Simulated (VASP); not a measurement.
# LiH (F-43m) in VASP: settings compared

LiH is run at these levels: PBEsol, LDA; tasks: single point.

Program: VASP 6.6.1. These are calculated values, not measurements. Logs are shortened: lines on timing, memory, paths and dates and some standing lists are left out, and cuts for length are marked.

### Step 1. The cell of the first run

It takes space group F-43m (No. 216, cubic). Conventional cell: a = 4.290 Å, b = 4.290 Å, c = 4.290 Å, α = 90.00°, β = 90.00°, γ = 90.00°. Li (site symmetry -43m) has 4 H at 1.86 Å within 2.5 Å. H (site symmetry -43m) has 4 Li at 1.86 Å within 2.5 Å.

### Step 2. Single point, PBEsol

Contents of INCAR:

```
SYSTEM = LiH
PREC     = Accurate       ! precision mode
ENCUT    = 750            ! plane-wave cutoff, eV
EDIFF    = 1E-6           ! SCF threshold, eV
ISMEAR   = 0              ! smearing method
SIGMA    = 0.01           ! smearing width, eV
LREAL    = .False.        ! projectors in reciprocal space
LASPH    = .True.         ! aspherical terms in the spheres
NELM     = 120            ! most SCF steps
ALGO     = Normal         ! electronic algorithm
ISIF     = 2              ! what is computed and relaxed
LWAVE    = .False.        ! write WAVECAR
LCHARG   = .False.        ! write CHGCAR
GGA      = PS             ! functional
NBANDS   = 9              ! bands
GGA_COMPAT= .False.
```

Contents of KPOINTS:

```
regular mesh
0
Gamma
  5 5 5
  0 0 0
```

Contents of POSCAR:

```
LiH
1.0
    0.0000000000      2.1451220099      2.1451220099
    2.1451220099      0.0000000000      2.1451220099
    2.1451220099      2.1451220099      0.0000000000
Li H
1 1
Direct
    0.0000000000      0.0000000000      0.0000000000
    0.2500000000      0.2500000000      0.2500000000
```

Potentials or basis: VASP PAW PBE potentials, release 64 (Li_sv, H).

Started as:

```sh
cat potpaw_PBE.64/Li_sv/POTCAR potpaw_PBE.64/H/POTCAR > POTCAR
mpirun -np 1 vasp_std > vasp.out
```

OUTCAR:

```text
SYSTEM = LiH
   PREC = Accurate
   ENCUT = 750
   EDIFF = 1E-6
   ISMEAR = 0
   LREAL = .False.
   LASPH = .True.
   NELM = 120
   ISIF = 2
   GGA = PS

 ion  position               nearest neighbor table
   1  0.000  0.000  0.000-
   2  0.250  0.250  0.250-

  LATTYP: Found a face centered cubic cell.
 ALAT       =     4.2902440198

  Lattice vectors:

 A1 = (   0.0000000000,   2.1451220099,   2.1451220099)
 A2 = (   2.1451220099,   0.0000000000,   2.1451220099)
 A3 = (   2.1451220099,   2.1451220099,   0.0000000000)

Analysis of symmetry for initial positions (statically):
=====================================================================
 Subroutine PRICEL returns:
 Original cell was already a primitive cell.

 Routine SETGRP: Setting up the symmetry group for a
 face centered cubic supercell.

 Subroutine GETGRP returns: Found 24 space group operations
 (whereof 24 operations were pure point group operations)
 out of a pool of 48 trial point group operations.

The static configuration has the point symmetry T_d .

Analysis of symmetry for dynamics (positions and initial velocities):
=====================================================================
 Subroutine PRICEL returns:
 Original cell was already a primitive cell.

 Routine SETGRP: Setting up the symmetry group for a
 face centered cubic supercell.

 Subroutine GETGRP returns: Found 24 space group operations
 (whereof 24 operations were pure point group operations)
 out of a pool of 48 trial point group operations.

The dynamic configuration has the point symmetry T_d .

 Subroutine INISYM returns: Found 24 space group operations
 (whereof 24 operations are pure point group operations),
 and found     1 'primitive' translations

----------------------------------------------------------------------------------------

                                     Primitive cell

  volume of cell :      19.7418

  direct lattice vectors                    reciprocal lattice vectors
     0.000000000  2.145122010  2.145122010    -0.233086975  0.233086975  0.233086975
     2.145122010  0.000000000  2.145122010     0.233086975 -0.233086975  0.233086975
     2.145122010  2.145122010  0.000000000     0.233086975  0.233086975 -0.233086975

  length of vectors
     3.033660639  3.033660639  3.033660639     0.403718483  0.403718483  0.403718483

  position of ions in fractional coordinates (direct lattice)
     0.000000000  0.000000000  0.000000000
     0.250000000  0.250000000  0.250000000

  ion indices of the primitive-cell ions
   primitive index   ion index
                 1           1
                 2           2

----------------------------------------------------------------------------------------

 KPOINTS: regular mesh

Automatic generation of k-mesh.
 Grid dimensions read from file:
 generate k-points for:    5    5    5

 Generating k-lattice:

  Cartesian coordinates                     Fractional coordinates (reciprocal lattice)
    -0.046617395  0.046617395  0.046617395     0.200000000  0.000000000  0.000000000
     0.046617395 -0.046617395  0.046617395     0.000000000  0.200000000  0.000000000
     0.046617395  0.046617395 -0.046617395     0.000000000  0.000000000  0.200000000

  Length of vectors
     0.080743697  0.080743697  0.080743697

  Shift w.r.t. Gamma in fractional coordinates (k-lattice)
     0.000000000  0.000000000  0.000000000

 Subroutine IBZKPT returns following result:
 ===========================================

 Found     10 irreducible k-points:

 Following reciprocal coordinates:
            Coordinates               Weight
  0.000000  0.000000  0.000000      1.000000
  0.200000  0.000000  0.000000      8.000000
  0.400000  0.000000  0.000000      8.000000
  0.200000  0.200000  0.000000      6.000000
  0.400000  0.200000  0.000000     24.000000
 -0.400000  0.200000  0.000000     24.000000
 -0.200000  0.200000  0.000000     12.000000
  0.400000  0.400000  0.000000      6.000000
 -0.400000  0.400000  0.000000     12.000000
 -0.400000  0.400000  0.200000     24.000000
   k-points           NKPTS =     10   k-points in BZ     NKDIM =     10   number of bands    NBANDS=      9
   number of dos      NEDOS =    301   number of ions     NIONS =      2
   total plane-waves  NPLWV =  21952
   dimension x,y,z NGX =    28 NGY =   28 NGZ =   28
   dimension x,y,z NGXF=    56 NGYF=   56 NGZF=   56
   ions per type =               1   1
   NGX,Y,Z   is equivalent  to a cutoff of  15.34, 15.34, 15.34 a.u.
   NGXF,Y,Z  is equivalent  to a cutoff of  30.69, 30.69, 30.69 a.u.
 SYSTEM =  LiH
   PREC   = accura    normal or accurate (medium, high low for compatibility)
   ISTART =      0    job   : 0-new  1-cont  2-samecut
   ICHARG =      2    charge: 1-file 2-atom 10-const
   ISPIN  =      1    spin polarized calculation?
   LNONCOLLINEAR =      F non collinear calculations
   LSORBIT =      F    spin-orbit coupling
   LASPH  =      T    aspherical Exc in radial PAW
   ENCUT  =  750.0 eV  55.12 Ry    7.42 a.u.   6.77  6.77  6.77*2*pi/ulx,y,z
   NELM   =    120;   NELMIN=  2; NELMDL= -5     # of ELM steps
   EDIFF  = 0.1E-05   stopping-criterion for ELM
   LREAL  =      F    real-space projection
   EDIFFG = 0.1E-04   stopping-criterion for IOM
   NSW    =      0    number of steps for IOM
   IBRION =     -1    ionic relax: 0-MD 1-quasi-New 2-CG
   NFREE  =      0    steps in history (QN), initial steepest desc. (CG)
   ISIF   =      2    stress and relaxation
   ISYM   =      2    0-nonsym 1-usesym 2-fastsym
   POTIM  = 0.5000    time-step for ionic-motion
   TEBEG  =    0.0;   TEEND  =   0.0 temperature during run
   PSTRESS=    0.0 pullay stress
   NELECT =       4.0000    total number of electrons
   NUPDOWN=      -1.0000    fix difference up-down
   EMIN   =  10.00;   EMAX   =-10.00  energy-range for DOS
   EFERMI =   0.00;   METHOD = LEGACY
   ISMEAR =     0;   SIGMA  =   0.01  broadening in eV -4-tet -1-fermi 0-gaus
   EFERMI_NEDOS =   21; number of points for ismear=-14 and -15
   IALGO  =     38    algorithm
   IMIX   =      4    mixing-type and parameters
     AMIX     =   0.40;   BMIX     =  1.00
     AMIX_MAG =   1.60;   BMIX_MAG =  1.00
  volume/ion in A,a.u.               =       9.87        66.61
  Fermi-wavevector in a.u.,A,eV,Ry     =   0.961537  1.817042 12.579322  0.924554
  Thomas-Fermi vector in A             =   2.090918
   LORBIT       =      0    0 simple, 1 ext, 2 COOP (PROOUT), +10 PAW based schemes
   GGA     = PS    functional components
   LHFCALC =     F    Hartree Fock is set to
   AEXX    =    0.0000 exact exchange contribution
   IVDW    =     0    specifies the selected vdW correction
   LEPSILON=     F    determine dielectric tensor
   LRPA    =     F    only Hartree local field effects (RPA)
 non-spin polarized calculation
 Gauss-broadening in eV      SIGMA  =   0.01
  energy-cutoff  :      750.00
  volume of cell :       19.74
 maximum number of plane-waves:       941
   NGX = 13   NGY = 13   NGZ = 13

 number of electron       4.0000000 magnetization

 Free energy of the ion-electron system (eV)
  ---------------------------------------------------
  ext. energy  EPLUGINS =         0.00000000
  ---------------------------------------------------
  free energy    TOTEN  =        -5.98483216 eV

  energy without entropy =       -5.98483216  energy(sigma->0) =       -5.98483216

 E-fermi :  -1.6678     XC(G=0):  -7.8285

 val. band max:       -1.8029517880   @ k =  -0.4000   0.4000   0.0000
 cond. band min:       2.8498721592   @ k =  -0.4000   0.2000   0.0000
 fundamental gap:      4.6528239472
 Fermi energy:        -1.6677937671

 k-point     1 :       0.0000    0.0000    0.0000
  band No.  band energies     occupation
      1     -44.3754      2.00000
      2      -5.4215      2.00000
      3      11.3669      0.00000
      4      15.4801      0.00000
      5      15.4801      0.00000
      6      15.4801      0.00000
      7      18.0583      0.00000
      8      18.0583      0.00000
      9      18.0583      0.00000

 k-point     2 :       0.2000    0.0000    0.0000
  band No.  band energies     occupation
      1     -44.3669      2.00000
      2      -4.7928      2.00000
      3       7.9134      0.00000
      4      13.9504      0.00000
      5      14.1436      0.00000
      6      14.1436      0.00000
      7      19.5515      0.00000
      8      19.5515      0.00000
      9      21.2681      0.00000

 k-point     3 :       0.4000    0.0000    0.0000
  band No.  band energies     occupation
      1     -44.3533      2.00000
      2      -3.1896      2.00000
      3       3.2442      0.00000
      4      13.3536      0.00000
      5      13.3536      0.00000
      6      14.2627      0.00000
      7      17.5114      0.00000
      8      17.5114      0.00000
      9      20.6087      0.00000

 k-point     4 :       0.2000    0.2000    0.0000
  band No.  band energies     occupation
      1     -44.3641      2.00000
      2      -4.5878      2.00000
      3       8.7699      0.00000
      4      11.7115      0.00000
      5      11.7115      0.00000
      6      14.6959      0.00000
      7      16.5125      0.00000
      8      22.5665      0.00000
      9      23.3825      0.00000

 k-point     5 :       0.4000    0.2000    0.0000
  band No.  band energies     occupation
      1     -44.3523      2.00000
      2      -3.2683      2.00000
      3       4.8877      0.00000
      4      10.4788      0.00000
      5      10.7635      0.00000
      6      13.2825      0.00000
      7      17.4678      0.00000
      8      22.5276      0.00000
      9      23.1666      0.00000

 k-point     6 :      -0.4000    0.2000    0.0000
  band No.  band energies     occupation
      1     -44.3477      2.00000
      2      -2.3365      2.00000
      3       2.8499      0.00000
      4       9.0641      0.00000
      5      11.5894      0.00000
      6      13.9881      0.00000
      7      19.3236      0.00000
      8      20.5643      0.00000
      9      24.0943      0.00000

 k-point     7 :      -0.2000    0.2000    0.0000
  band No.  band energies     occupation
      1     -44.3568      2.00000
      2      -3.7969      2.00000
      3       5.5156      0.00000
      4       9.8453      0.00000
      5      13.9088      0.00000
      6      14.7957      0.00000
      7      18.2908      0.00000
      8      20.0047      0.00000
      9      21.1291      0.00000

 k-point     8 :       0.4000    0.4000    0.0000
  band No.  band energies     occupation
      1     -44.3462      2.00000
      2      -2.5395      2.00000
      3       5.9907      0.00000
      4       8.9304      0.00000
      5       9.2498      0.00000
      6       9.2498      0.00000
      7      16.4119      0.00000
      8      26.8270      0.00000
      9      28.9423      0.00000

 k-point     9 :      -0.4000    0.4000    0.0000
  band No.  band energies     occupation
      1     -44.3434      2.00000
      2      -1.8030      2.00000
      3       4.2677      0.00000
      4       6.4474      0.00000
      5       9.5450      0.00000
      6      12.3194      0.00000
      7      17.8168      0.00000
      8      24.0480      0.00000
      9      26.9383      0.00000

 k-point    10 :      -0.4000    0.4000    0.2000
  band No.  band energies     occupation
      1     -44.3450      2.00000
      2      -2.0376      2.00000
      3       3.9691      0.00000
      4       6.7413      0.00000
      5       9.6686      0.00000
      6      15.3350      0.00000
      7      17.5552      0.00000
      8      21.3590      0.00000
      9      25.3030      0.00000

------------------------ aborting loop because EDIFF is reached ----------------------------------------

  FORCE on cell =-STRESS in cart. coord.  units (eV):
  Direction    XX          YY          ZZ          XY          YZ          ZX
  --------------------------------------------------------------------------------------
  -------------------------------------------------------------------------------------
  Total       -0.0819168     -0.0819168     -0.0819168     -0.0000000     -0.0000000     -0.0000000
  in kB       -6.6481003     -6.6481003     -6.6481003     -0.0000000     -0.0000000     -0.0000000
  external PRESSURE =      -6.6481003 kB  Pullay stress =       0.0000000 kB

 VOLUME and BASIS-vectors are now :
 -----------------------------------------------------------------------------
  energy-cutoff  :      750.00
  volume of cell :       19.74
      direct lattice vectors                 reciprocal lattice vectors
     0.000000000  2.145122010  2.145122010    -0.233086975  0.233086975  0.233086975
     2.145122010  0.000000000  2.145122010     0.233086975 -0.233086975  0.233086975
     2.145122010  2.145122010  0.000000000     0.233086975  0.233086975 -0.233086975

 POSITION                                       TOTAL-FORCE (eV/Angst)
 -----------------------------------------------------------------------------------
      0.00000      0.00000      0.00000         0.000000      0.000000      0.000000
      1.07256      1.07256      1.07256        -0.000000     -0.000000     -0.000000
 -----------------------------------------------------------------------------------
    total drift:                                0.000000      0.000000      0.000000

  FREE ENERGIE OF THE ION-ELECTRON SYSTEM (eV)
  ---------------------------------------------------
  free  energy   TOTEN  =        -5.9848321611 eV

  energy  without entropy=       -5.9848321611  energy(sigma->0) =       -5.98483216
```

Run time: 3.8 s. Hardware: 1 thread of Intel Xeon Platinum 8259CL at 2.50GHz (Skylake/Cascade Lake), shared host; peak memory 0.14 GiB.

What came out:

```yaml
Free_energy: -5.9848 eV
Pressure: -0.7 GPa
Band_gap_on_the_k_mesh: 4.65 eV (least direct gap 5.19 eV)
```

Levels at points of the mesh, in eV from the valence-band top:
| k point | band 1 | band 2 | band 3 | band 4 | band 5 | band 6 | band 7 |
| --- | --- | --- | --- | --- | --- | --- | --- |
| (0.00, 0.00, 0.00) | -42.57 | -3.62 | 13.17 | 17.28 | 17.28 | 17.28 | 19.86 |

Caveat: the k points lie up to 0.51 Å⁻¹ apart; the structure was generated, so it needn't be the stable form of LiH; the PAW data sets were made with another functional, which shifts forces and pressure a little; an odd mesh through Γ misses points on the zone boundary, where band edges can lie.

### Step 3. Single point, LDA

Contents of INCAR:

```
SYSTEM = LiH
ALGO = Normal
EDIFF = 1E-6
ENCUT = 750
GGA = CA
GGA_COMPAT = .FALSE.
ISIF = 2
ISMEAR = 0
LASPH = .TRUE.
LCHARG = .FALSE.
LREAL = .FALSE.
LWAVE = .FALSE.
NBANDS = 9
NELM = 120
PREC = Accurate
SIGMA = 0.01
```

Contents of KPOINTS:

```
k-points
0
G
  4 4 4
  0 0 0
```

POSCAR is that of step 2.

Potentials or basis: VASP PAW LDA potentials, release 64 (Li_sv, H).

Started as:

```sh
cat potpaw_LDA.64/Li_sv/POTCAR potpaw_LDA.64/H/POTCAR > POTCAR
mpirun -np 1 vasp_std > vasp.out
```

Wall time 2.9 s (1 thread of Intel Xeon Platinum 8259CL at 2.50GHz (Skylake/Cascade Lake), shared host); peak memory 0.13 GiB.

The run converged. Its results:

- Free energy: -6.3429 eV
- Pressure: -2.3 GPa
- Band gap on the k mesh: 3.93 eV (least direct gap 5.05 eV)

Levels at points of the mesh, in eV from the valence-band top:
| k point | band 1 | band 2 | band 3 | band 4 | band 5 | band 6 | band 7 |
| --- | --- | --- | --- | --- | --- | --- | --- |
| (0.00, 0.00, 0.00) | -42.48 | -3.80 | 13.06 | 16.78 | 16.78 | 16.78 | 19.60 |
| (0.50, 0.00, 0.00) | -42.45 | -1.12 | 3.93 | 14.63 | 14.63 | 15.91 | 18.68 |
| (0.50, 0.50, 0.00) | -42.45 | -0.39 | 6.93 | 9.71 | 10.36 | 10.36 | 18.02 |

Caveat: the k points lie up to 0.63 Å⁻¹ apart; the structure was generated, so it needn't be the stable form of LiH.

### Step 4. Single point, PBEsol

Contents of INCAR:

```
PREC     = Accurate       # precision mode
ENCUT    = 750            # plane-wave cutoff, eV
EDIFF    = 1E-6           # SCF threshold, eV
ISMEAR   = 0              # smearing method
SIGMA    = 0.01           # smearing width, eV
LREAL    = False          # projectors in reciprocal space
LASPH    = True           # aspherical terms in the spheres
NELM     = 120            # most SCF steps
ALGO     = Normal         # electronic algorithm
ISIF     = 2              # what is computed and relaxed
LWAVE    = False          # write WAVECAR
LCHARG   = False          # write CHGCAR
GGA      = PS             # functional
NBANDS   = 9              # bands
GGA_COMPAT= False
```

Contents of KPOINTS:

```
Automatic mesh
0
Gamma
  8 8 8
```

POSCAR is that of step 3.

Potentials or basis: VASP PAW PBE potentials, release 64 (Li_sv, H).

Started as:

```sh
cat potpaw_PBE.64/Li_sv/POTCAR potpaw_PBE.64/H/POTCAR > POTCAR
mpirun -np 1 vasp_std > vasp.out
```

Run time: 7.2 s. Hardware: 1 thread of Intel Xeon Platinum 8259CL at 2.50GHz (Skylake/Cascade Lake), shared host; peak memory 0.15 GiB.

The run converged. Its results:

| Item | Value |
| --- | --- |
| Free energy | -5.9851 eV |
| Pressure | -0.7 GPa |
| Band gap on the k mesh | 3.97 eV (least direct gap 5.09 eV) |

Levels at points of the mesh, in eV from the valence-band top:
```csv
k point,band 1,band 2,band 3,band 4,band 5,band 6
"(0.00, 0.00, 0.00)",-42.77,-3.81,12.97,17.09,17.09,17.09
"(0.50, 0.00, 0.00)",-42.74,-1.11,3.97,14.89,14.89,15.89
"(0.50, 0.50, 0.00)",-42.74,-0.38,6.95,9.72,10.54,10.54
```

Caveat: the structure was generated, so it needn't be the stable form of LiH; the PAW data sets were made with another functional, which shifts forces and pressure a little.

### Step 5. Single point, PBEsol

Contents of INCAR:

```
SYSTEM = LiH
  PREC = Accurate
  ENCUT = 750
  EDIFF = 1E-6
  ISMEAR = -1
  SIGMA = 0.001
  LREAL = .False.
  LASPH = .True.
  NELM = 120
  ALGO = Normal
  ISIF = 2
  LWAVE = .False.
  LCHARG = .False.
  GGA = PS
  NBANDS = 9
  GGA_COMPAT = .False.
```

Contents of KPOINTS:

```
regular mesh
0
Gamma
  8 8 8
  0 0 0
```

POSCAR is that of step 4.

Started as:

```sh
cat potpaw_PBE.64/Li_sv/POTCAR potpaw_PBE.64/H/POTCAR > POTCAR
mpirun -np 1 vasp_std > vasp.out
```

It took 7 s on 1 thread of Intel Xeon Platinum 8259CL at 2.50GHz (Skylake/Cascade Lake), shared host; peak memory 0.14 GiB.

Results (log left out):

```
Free energy            : -5.9851 eV
Pressure               : -0.7 GPa
Band gap on the k mesh : 3.97 eV (least direct gap 5.09 eV)
```

Levels at points of the mesh, in eV from the valence-band top:
```csv
k point,band 1,band 2,band 3,band 4,band 5
"(0.00, 0.00, 0.00)",-42.77,-3.81,12.97,17.09,17.09
"(0.50, 0.00, 0.00)",-42.74,-1.11,3.97,14.89,14.89
"(0.50, 0.50, 0.00)",-42.74,-0.38,6.95,9.72,10.54
```

Caveat: the structure was generated, so it needn't be the stable form of LiH; the PAW data sets were made with another functional, which shifts forces and pressure a little.

### Step 6. The runs side by side

| level | potentials or basis | k mesh | smearing | gap on the mesh (eV) | pressure (GPa) |
| --- | --- | --- | --- | --- | --- |
| PBEsol | VASP PAW PBE potentials, release 64 (Li_sv, H) | 5 × 5 × 5 | gaussian 0.01 eV | 4.65 | -0.7 |
| LDA | VASP PAW LDA potentials, release 64 (Li_sv, H) | 4 × 4 × 4 | gaussian 0.01 eV | 3.93 | -2.3 |
| PBEsol | VASP PAW PBE potentials, release 64 (Li_sv, H) | 8 × 8 × 8 | gaussian 0.01 eV | 3.97 | -0.7 |
| PBEsol | VASP PAW PBE potentials, release 64 (Li_sv, H) | 8 × 8 × 8 | fermi-dirac 0.001 eV | 3.97 | -0.7 |

Alike in all rows: task single point; no spin polarisation; cell as given; cutoff (eV) 750.

Caveats: some runs use coarse meshes; the structure was generated, so it needn't be the stable form of LiH; the PAW data sets were made with another functional, which shifts forces and pressure a little (at least some runs); an odd mesh through Γ misses points on the zone boundary, where band edges can lie (at least some runs).

Total energies depend on the potentials used, so only differences within one code and one set of settings carry meaning.
